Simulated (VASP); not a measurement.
# TiO2 (Pbca) in VASP: further runs

TiO2 is run at these levels: PBE; tasks: single point.

Program: VASP 6.6.1. These are calculated values, not measurements. Logs are shortened: lines on timing, memory, paths and dates and some standing lists are left out, and cuts for length are marked.

## Step 1: The cell of the first run

It takes space group Pbca (No. 61, orthorhombic). The conventional cell has a = 5.145 Å, b = 9.185 Å, c = 5.393 Å, α = 90.00°, β = 90.00°, γ = 90.00°. Ti (site symmetry 1) has 6 O at 1.85 to 2.05 Å within 2.5 Å. O (site symmetry 1) has 3 Ti at 1.91 to 2.05 Å and 1 O at 2.52 Å within 2.6 Å. O (site symmetry 1) has 3 Ti at 1.85 to 2.01 Å and 2 O at 2.50 to 2.52 Å within 2.6 Å.

## Step 2: Single point, PBE (z stretched by -1 %, then relaxed in part)

INCAR

```
SYSTEM = TiO2
  ALGO = Normal
  EDIFF = 1E-6
  ENCUT = 520
  GGA = PE
  ISIF = 2
  ISMEAR = -1
  LASPH = .TRUE.
  LCHARG = .FALSE.
  LREAL = Auto
  LWAVE = .FALSE.
  NBANDS = 114
  NELM = 100
  PREC = Accurate
  SIGMA = 0.02
```

KPOINTS

```
k-points
0
G
  5 3 5
  0 0 0
```

POSCAR

```
TiO2
1.0
    5.1450000000      0.0000000000      0.0000000000
    0.0000000000      9.1850000000      0.0000000000
    0.0000000000      0.0000000000      5.3925300000
Ti O
8 16
Direct
    0.1387730050      0.1290358351      0.9045019742
    0.6387730050      0.3709641649      0.0954980258
    0.8612269950      0.6290358351      0.5954980258
    0.3612269950      0.8709641649      0.4045019742
    0.8612269950      0.8709641649      0.0954980258
    0.3612269950      0.6290358351      0.9045019742
    0.1387730050      0.3709641649      0.4045019742
    0.6387730050      0.1290358351      0.5954980258
    0.4636244911      0.2302666035      0.8907495580
    0.9636244911      0.2697333965      0.1092504420
    0.5363755089      0.7302666035      0.6092504420
    0.0363755089      0.7697333965      0.3907495580
    0.5363755089      0.7697333965      0.1092504420
    0.0363755089      0.7302666035      0.8907495580
    0.4636244911      0.2697333965      0.3907495580
    0.9636244911      0.2302666035      0.6092504420
    0.8161683060      0.0093058843      0.8492161965
    0.3161683060      0.4906941157      0.1507838035
    0.1838316940      0.5093058843      0.6507838035
    0.6838316940      0.9906941157      0.3492161965
    0.1838316940      0.9906941157      0.1507838035
    0.6838316940      0.5093058843      0.8492161965
    0.8161683060      0.4906941157      0.3492161965
    0.3161683060      0.0093058843      0.6507838035
```

Potentials or basis: VASP PAW PBE potentials, release 64 (Ti_sv, O).

Command:

```bash
cat potpaw_PBE.64/Ti_sv/POTCAR potpaw_PBE.64/O/POTCAR > POTCAR
mpirun -np 1 vasp_std > vasp.out
```

OUTCAR:

```text
SYSTEM = TiO2
   EDIFF = 1E-6
   ENCUT = 520
   GGA = PE
   ISIF = 2
   ISMEAR = -1
   LASPH = .TRUE.
   LREAL = Auto
   NELM = 100
   PREC = Accurate

 ion  position               nearest neighbor table
   1  0.139  0.129  0.905-  21 1.85   9 1.91  10 1.92  24 1.98  17 2.01  16 2.05
   2  0.639  0.371  0.095-  22 1.85  10 1.91   9 1.92  23 1.98  18 2.01  15 2.05
   3  0.861  0.629  0.595-  23 1.85  11 1.91  12 1.92  22 1.98  19 2.01  14 2.05
   4  0.361  0.871  0.405-  24 1.85  12 1.91  11 1.92  21 1.98  20 2.01  13 2.05
   5  0.861  0.871  0.095-  17 1.85  13 1.91  14 1.92  20 1.98  21 2.01  12 2.05
   6  0.361  0.629  0.905-  18 1.85  14 1.91  13 1.92  19 1.98  22 2.01  11 2.05
   7  0.139  0.371  0.405-  19 1.85  15 1.91  16 1.92  18 1.98  23 2.01  10 2.05
   8  0.639  0.129  0.595-  20 1.85  16 1.91  15 1.92  17 1.98  24 2.01   9 2.05
   9  0.464  0.230  0.891-   1 1.91   2 1.92   8 2.05
  10  0.964  0.270  0.109-   2 1.91   1 1.92   7 2.05
  11  0.536  0.730  0.609-   3 1.91   4 1.92   6 2.05
  12  0.036  0.770  0.391-   4 1.91   3 1.92   5 2.05
  13  0.536  0.770  0.109-   5 1.91   6 1.92   4 2.05
  14  0.036  0.730  0.891-   6 1.91   5 1.92   3 2.05
[... 8 lines left out ...]
  23  0.816  0.491  0.349-   3 1.85   2 1.98   7 2.01
  24  0.316  0.009  0.651-   4 1.85   1 1.98   8 2.01

  LATTYP: Found a simple orthorhombic cell.
 ALAT       =     5.1450000000
 B/A-ratio  =     1.0481107872
 C/A-ratio  =     1.7852283771

  Lattice vectors:

 A1 = (  -5.1450000000,   0.0000000000,   0.0000000000)
 A2 = (   0.0000000000,   0.0000000000,   5.3925300000)
 A3 = (   0.0000000000,   9.1850000000,   0.0000000000)

Analysis of symmetry for initial positions (statically):
=====================================================================
 Subroutine PRICEL returns:
 Original cell was already a primitive cell.

 Routine SETGRP: Setting up the symmetry group for a
 simple orthorhombic supercell.

 Subroutine GETGRP returns: Found  8 space group operations
 (whereof  2 operations were pure point group operations)
 out of a pool of  8 trial point group operations.

The static configuration has the point symmetry S_2 .
 The point group associated with its full space group is D_2h.

Analysis of symmetry for dynamics (positions and initial velocities):
=====================================================================
 Subroutine PRICEL returns:
 Original cell was already a primitive cell.

 Routine SETGRP: Setting up the symmetry group for a
[... 148 lines left out ...]
   IBRION =     -1    ionic relax: 0-MD 1-quasi-New 2-CG
   NFREE  =      0    steps in history (QN), initial steepest desc. (CG)
   ISIF   =      2    stress and relaxation
   ISYM   =      2    0-nonsym 1-usesym 2-fastsym
   POTIM  = 0.5000    time-step for ionic-motion
   TEBEG  =    0.0;   TEEND  =   0.0 temperature during run
   PSTRESS=    0.0 pullay stress
   NELECT =     192.0000    total number of electrons
   NUPDOWN=      -1.0000    fix difference up-down
   EMIN   =  10.00;   EMAX   =-10.00  energy-range for DOS
   EFERMI =   0.00;   METHOD = LEGACY
   ISMEAR =    -1;   SIGMA  =   0.02  broadening in eV -4-tet -1-fermi 0-gaus
   EFERMI_NEDOS =   21; number of points for ismear=-14 and -15
   IALGO  =     38    algorithm
   IMIX   =      4    mixing-type and parameters
     AMIX     =   0.40;   BMIX     =  1.00
     AMIX_MAG =   1.60;   BMIX_MAG =  1.00
  volume/ion in A,a.u.               =      10.62        71.65
  Fermi-wavevector in a.u.,A,eV,Ry     =   1.489668  2.815065 30.192842  2.219111
  Thomas-Fermi vector in A             =   2.602547
   LORBIT       =      0    0 simple, 1 ext, 2 COOP (PROOUT), +10 PAW based schemes
   GGA     = PE    functional components
   LHFCALC =     F    Hartree Fock is set to
   AEXX    =    0.0000 exact exchange contribution
   IVDW    =     0    specifies the selected vdW correction
   LEPSILON=     F    determine dielectric tensor
   LRPA    =     F    only Hartree local field effects (RPA)
 non-spin polarized calculation
  energy-cutoff  :      520.00
  volume of cell :      254.83
 maximum number of plane-waves:      6890
 NGX is ok and might be reduce to    40

 number of electron     191.9999965 magnetization

 Free energy of the ion-electron system (eV)
  ---------------------------------------------------
  ext. energy  EPLUGINS =         0.00000000
  ---------------------------------------------------
  free energy    TOTEN  =      -214.88120796 eV

  energy without entropy =     -214.88120796  energy(sigma->0) =     -214.88120796

 E-fermi :   4.7216     XC(G=0): -11.2371

 val. band max:        4.2371045560   @ k =   0.0000   0.0000   0.0000
 cond. band min:       6.5743895819   @ k =   0.0000   0.0000   0.0000
 fundamental gap:      2.3372850259
 Fermi energy:         4.7216002055

 k-point     1 :       0.0000    0.0000    0.0000
  band No.  band energies     occupation
      1     -52.2149      2.00000
      2     -52.2046      2.00000
      3     -52.1913      2.00000
      4     -52.1811      2.00000
      5     -52.1809      2.00000
      6     -52.1807      2.00000
[... 1987 lines left out ...]
    107       7.6458      0.00000
    108       7.6611      0.00000
 [bands above 108 left out]

------------------------ aborting loop because EDIFF is reached ----------------------------------------

  FORCE on cell =-STRESS in cart. coord.  units (eV):
  Direction    XX          YY          ZZ          XY          YZ          ZX
  --------------------------------------------------------------------------------------
  -------------------------------------------------------------------------------------
  Total       10.4433505     11.5578691     14.2492211      0.0000000      0.0000000     -0.0000000
  in kB       65.6588585     72.6659982     89.5869182      0.0000000      0.0000000     -0.0000000
  external PRESSURE =      75.9705916 kB  Pullay stress =       0.0000000 kB

 VOLUME and BASIS-vectors are now :
 -----------------------------------------------------------------------------
  energy-cutoff  :      520.00
  volume of cell :      254.83
      direct lattice vectors                 reciprocal lattice vectors
     5.145000000  0.000000000  0.000000000     0.194363460  0.000000000  0.000000000
     0.000000000  9.185000000  0.000000000     0.000000000  0.108873163  0.000000000
     0.000000000  0.000000000  5.392530000     0.000000000  0.000000000  0.185441713

 POSITION                                       TOTAL-FORCE (eV/Angst)
 -----------------------------------------------------------------------------------
      0.71399      1.18519      4.87755         0.006357      0.033616     -0.024149
      3.28649      3.40731      0.51498         0.006357     -0.033616      0.024149
      4.43101      5.77769      3.21124        -0.006357      0.033616      0.024149
      1.85851      7.99981      2.18129        -0.006357     -0.033616     -0.024149
      4.43101      7.99981      0.51498        -0.006357     -0.033616      0.024149
      1.85851      5.77769      4.87755        -0.006357      0.033616     -0.024149
[... 16 lines left out ...]
      4.19919      4.50703      1.88316        -0.028150     -0.019120     -0.037073
      1.62669      0.08547      3.50937        -0.028150      0.019120      0.037073
 -----------------------------------------------------------------------------------
    total drift:                               -0.000000      0.000000      0.000000

  FREE ENERGIE OF THE ION-ELECTRON SYSTEM (eV)
  ---------------------------------------------------
  free  energy   TOTEN  =      -214.8812079588 eV

  energy  without entropy=     -214.8812079588  energy(sigma->0) =     -214.88120796
```

stdout:

```text
POSCAR found type information on POSCAR TiO
 POSCAR found :  2 types and      24 ions
 scaLAPACK will be used
 LDA part: xc-table for (Slater+PW92), standard interpolation
 POSCAR, INCAR and KPOINTS ok, starting setup
 FFT: planning ... GRIDC
 FFT: planning ... GRID_SOFT
 FFT: planning ... GRID
 WAVECAR not read
 entering main loop
```

Wall time 19 min (1 thread of Intel Xeon 8481C, shared host); peak memory 0.51 GiB.

What came out:

| Item | Value |
| --- | --- |
| Free energy | -214.8812 eV |
| Pressure | 7.6 GPa |
| Largest force | 0.050 eV/Å |
| Band gap on the k mesh | 2.34 eV |

Forces on the atoms (eV/Å):
```
Ti   0.006  0.034 -0.024
Ti   0.006 -0.034  0.024
Ti  -0.006  0.034  0.024
Ti  -0.006 -0.034 -0.024
Ti  -0.006 -0.034  0.024
Ti  -0.006  0.034 -0.024
Ti   0.006 -0.034 -0.024
Ti   0.006  0.034  0.024
O    0.005 -0.008 -0.005
O    0.005  0.008  0.005
O   -0.005 -0.008  0.005
O   -0.005  0.008 -0.005
O   -0.005  0.008  0.005
O   -0.005 -0.008 -0.005
O    0.005  0.008 -0.005
O    0.005 -0.008  0.005
O   -0.028  0.019 -0.037
O   -0.028 -0.019  0.037
O    0.028  0.019  0.037
O    0.028 -0.019 -0.037
O    0.028 -0.019  0.037
O    0.028  0.019 -0.037
O   -0.028 -0.019 -0.037
O   -0.028  0.019  0.037
```

Levels at points of the mesh, in eV from the valence-band top:
```tsv
k point	band 92	band 93	band 94	band 95	band 96	band 97	band 98	band 99	band 100	band 101
(0.00, 0.00, 0.00)	-0.59	-0.48	-0.23	-0.15	0.00	2.34	2.71	2.88	2.89	2.93
```

Caveat: the cell differs from its parent crystal (z stretched by -1 %, then relaxed in part); the cell stands under pressure. A k mesh can miss the band edges.

## Step 3: Single point, PBE (z stretched by +1 %, then relaxed in part)

INCAR

```
SYSTEM = TiO2
  PREC = Accurate
  ENCUT = 520
  EDIFF = 1E-7
  ISMEAR = -1
  SIGMA = 0.02
  LREAL = Auto
  LASPH = .True.
  NELM = 100
  ALGO = Normal
  ISIF = 2
  LWAVE = .False.
  LCHARG = .True.
  GGA = PE
  LELF = .True.
  LVHAR = .True.
  NBANDS = 114
```

KPOINTS

```
regular mesh
0
Gamma
  5 3 5
  0 0 0
```

POSCAR

```
TiO2
1.0
    5.1450000000      0.0000000000      0.0000000000
    0.0000000000      9.1850000000      0.0000000000
    0.0000000000      0.0000000000      5.5014700000
Ti O
8 16
Direct
    0.1386099788      0.1289719745      0.9064515707
    0.6386099788      0.3710280255      0.0935484293
    0.8613900212      0.6289719745      0.5935484293
    0.3613900212      0.8710280255      0.4064515707
    0.8613900212      0.8710280255      0.0935484293
    0.3613900212      0.6289719745      0.9064515707
    0.1386099788      0.3710280255      0.4064515707
    0.6386099788      0.1289719745      0.5935484293
    0.4641109138      0.2301735701      0.8910859037
    0.9641109138      0.2698264299      0.1089140963
    0.5358890862      0.7301735701      0.6089140963
    0.0358890862      0.7698264299      0.3910859037
    0.5358890862      0.7698264299      0.1089140963
    0.0358890862      0.7301735701      0.8910859037
    0.4641109138      0.2698264299      0.3910859037
    0.9641109138      0.2301735701      0.6089140963
    0.8153089988      0.0097409449      0.8518554680
    0.3153089988      0.4902590551      0.1481445320
    0.1846910012      0.5097409449      0.6481445320
    0.6846910012      0.9902590551      0.3518554680
    0.1846910012      0.9902590551      0.1481445320
    0.6846910012      0.5097409449      0.8518554680
    0.8153089988      0.4902590551      0.3518554680
    0.3153089988      0.0097409449      0.6481445320
```

Potentials or basis: VASP PAW PBE potentials, release 64 (Ti_sv, O).

Command:

```bash
cat potpaw_PBE.64/Ti_sv/POTCAR potpaw_PBE.64/O/POTCAR > POTCAR
mpirun -np 1 vasp_std > vasp.out
```

OUTCAR:

```text
SYSTEM = TiO2
   PREC = Accurate
   ENCUT = 520
   EDIFF = 1E-7
   ISMEAR = -1
   LREAL = Auto
   LASPH = .True.
   NELM = 100
   ISIF = 2
   GGA = PE

 ion  position               nearest neighbor table
   1  0.139  0.129  0.906-  21 1.86   9 1.92  10 1.93  24 2.01  17 2.01  16 2.09
   2  0.639  0.371  0.094-  22 1.86  10 1.92   9 1.93  23 2.01  18 2.01  15 2.09
   3  0.861  0.629  0.594-  23 1.86  11 1.92  12 1.93  22 2.01  19 2.01  14 2.09
   4  0.361  0.871  0.406-  24 1.86  12 1.92  11 1.93  21 2.01  20 2.01  13 2.09
   5  0.861  0.871  0.094-  17 1.86  13 1.92  14 1.93  20 2.01  21 2.01  12 2.09
   6  0.361  0.629  0.906-  18 1.86  14 1.92  13 1.93  19 2.01  22 2.01  11 2.09
   7  0.139  0.371  0.406-  19 1.86  15 1.92  16 1.93  18 2.01  23 2.01  10 2.09
   8  0.639  0.129  0.594-  20 1.86  16 1.92  15 1.93  17 2.01  24 2.01   9 2.09
   9  0.464  0.230  0.891-   1 1.92   2 1.93   8 2.09
  10  0.964  0.270  0.109-   2 1.92   1 1.93   7 2.09
  11  0.536  0.730  0.609-   3 1.92   4 1.93   6 2.09
  12  0.036  0.770  0.391-   4 1.92   3 1.93   5 2.09
  13  0.536  0.770  0.109-   5 1.92   6 1.93   4 2.09
  14  0.036  0.730  0.891-   6 1.92   5 1.93   3 2.09
[... 8 lines left out ...]
  23  0.815  0.490  0.352-   3 1.86   2 2.01   7 2.01
  24  0.315  0.010  0.648-   4 1.86   1 2.01   8 2.01

  LATTYP: Found a simple orthorhombic cell.
 ALAT       =     5.1450000000
 B/A-ratio  =     1.0692847425
 C/A-ratio  =     1.7852283771

  Lattice vectors:

 A1 = (  -5.1450000000,   0.0000000000,   0.0000000000)
 A2 = (   0.0000000000,   0.0000000000,   5.5014700000)
 A3 = (   0.0000000000,   9.1850000000,   0.0000000000)

Analysis of symmetry for initial positions (statically):
=====================================================================
 Subroutine PRICEL returns:
 Original cell was already a primitive cell.

 Routine SETGRP: Setting up the symmetry group for a
 simple orthorhombic supercell.

 Subroutine GETGRP returns: Found  8 space group operations
 (whereof  2 operations were pure point group operations)
[... 179 lines left out ...]
   LORBIT       =      0    0 simple, 1 ext, 2 COOP (PROOUT), +10 PAW based schemes
   GGA     = PE    functional components
   LHFCALC =     F    Hartree Fock is set to
   AEXX    =    0.0000 exact exchange contribution
   IVDW    =     0    specifies the selected vdW correction
   LEPSILON=     F    determine dielectric tensor
   LRPA    =     F    only Hartree local field effects (RPA)
 non-spin polarized calculation
  energy-cutoff  :      520.00
  volume of cell :      259.98
 maximum number of plane-waves:      7014
 NGX is ok and might be reduce to    40

 number of electron     191.9999999 magnetization

 Free energy of the ion-electron system (eV)
  ---------------------------------------------------
  ext. energy  EPLUGINS =         0.00000000
  ---------------------------------------------------
  free energy    TOTEN  =      -215.06764519 eV

  energy without entropy =     -215.06764519  energy(sigma->0) =     -215.06764519

 E-fermi :   4.4507     XC(G=0): -11.1292

 val. band max:        4.0146524162   @ k =   0.0000   0.0000   0.0000
 cond. band min:       6.3734628826   @ k =   0.0000   0.0000   0.0000
 fundamental gap:      2.3588104664
 Fermi energy:         4.4507415139

 k-point     1 :       0.0000    0.0000    0.0000
  band No.  band energies     occupation
      1     -52.4679      2.00000
      2     -52.4586      2.00000
      3     -52.4447      2.00000
      4     -52.4383      2.00000
      5     -52.4377      2.00000
      6     -52.4354      2.00000
[... 1987 lines left out ...]
    107       7.3956      0.00000
    108       7.4110      0.00000
 [bands above 108 left out]

------------------------ aborting loop because EDIFF is reached ----------------------------------------

  FORCE on cell =-STRESS in cart. coord.  units (eV):
  Direction    XX          YY          ZZ          XY          YZ          ZX
  --------------------------------------------------------------------------------------
  -------------------------------------------------------------------------------------
  Total        5.7417640      6.1629590      4.1832243      0.0000000      0.0000000      0.0000000
  in kB       35.3844649     37.9801411     25.7797350      0.0000000      0.0000000      0.0000000
  external PRESSURE =      33.0481137 kB  Pullay stress =       0.0000000 kB

 VOLUME and BASIS-vectors are now :
 -----------------------------------------------------------------------------
  energy-cutoff  :      520.00
  volume of cell :      259.98
      direct lattice vectors                 reciprocal lattice vectors
     5.145000000  0.000000000  0.000000000     0.194363460  0.000000000  0.000000000
     0.000000000  9.185000000  0.000000000     0.000000000  0.108873163  0.000000000
     0.000000000  0.000000000  5.501470000     0.000000000  0.000000000  0.181769600

 POSITION                                       TOTAL-FORCE (eV/Angst)
 -----------------------------------------------------------------------------------
      0.71315      1.18461      4.98682        -0.003395      0.023472     -0.030149
      3.28565      3.40789      0.51465        -0.003395     -0.023472      0.030149
      4.43185      5.77711      3.26539         0.003395      0.023472      0.030149
      1.85935      8.00039      2.23608         0.003395     -0.023472     -0.030149
      4.43185      8.00039      0.51465         0.003395     -0.023472      0.030149
      1.85935      5.77711      4.98682         0.003395      0.023472     -0.030149
[... 16 lines left out ...]
      4.19476      4.50303      1.93572        -0.025281     -0.020440     -0.039246
      1.62226      0.08947      3.56575        -0.025281      0.020440      0.039246
 -----------------------------------------------------------------------------------
    total drift:                                0.000000      0.000000      0.000000

  FREE ENERGIE OF THE ION-ELECTRON SYSTEM (eV)
  ---------------------------------------------------
  free  energy   TOTEN  =      -215.0676451876 eV

  energy  without entropy=     -215.0676451876  energy(sigma->0) =     -215.06764519
```

stdout:

```text
POSCAR found type information on POSCAR TiO
 POSCAR found :  2 types and      24 ions
 scaLAPACK will be used
 LDA part: xc-table for (Slater+PW92), standard interpolation
 POSCAR, INCAR and KPOINTS ok, starting setup
 FFT: planning ... GRIDC
 FFT: planning ... GRID_SOFT
 FFT: planning ... GRID
 WAVECAR not read
 entering main loop
```

It took 23 min on 1 thread of Intel Xeon 8481C, shared host; peak memory 0.53 GiB.

What came out:

* Free energy: -215.0676 eV
* Pressure: 3.3 GPa
* Largest force: 0.051 eV/Å
* Band gap on the k mesh: 2.36 eV

Forces in eV/Å, atoms in the order of the input:
```
Ti  -0.003  0.023 -0.030
Ti  -0.003 -0.023  0.030
Ti   0.003  0.023  0.030
Ti   0.003 -0.023 -0.030
Ti   0.003 -0.023  0.030
Ti   0.003  0.023 -0.030
Ti  -0.003 -0.023 -0.030
Ti  -0.003  0.023  0.030
O    0.022  0.003 -0.012
O    0.022 -0.003  0.012
O   -0.022  0.003  0.012
O   -0.022 -0.003 -0.012
O   -0.022 -0.003  0.012
O   -0.022  0.003 -0.012
O    0.022 -0.003 -0.012
O    0.022  0.003  0.012
O   -0.025  0.020 -0.039
O   -0.025 -0.020  0.039
O    0.025  0.020  0.039
O    0.025 -0.020 -0.039
O    0.025 -0.020  0.039
O    0.025  0.020 -0.039
O   -0.025 -0.020 -0.039
O   -0.025  0.020  0.039
```

Caveat: the cell differs from its parent crystal (z stretched by +1 %, then relaxed in part); the cell stands under pressure. A k mesh can miss the band edges.

[end of part 1 of 2]
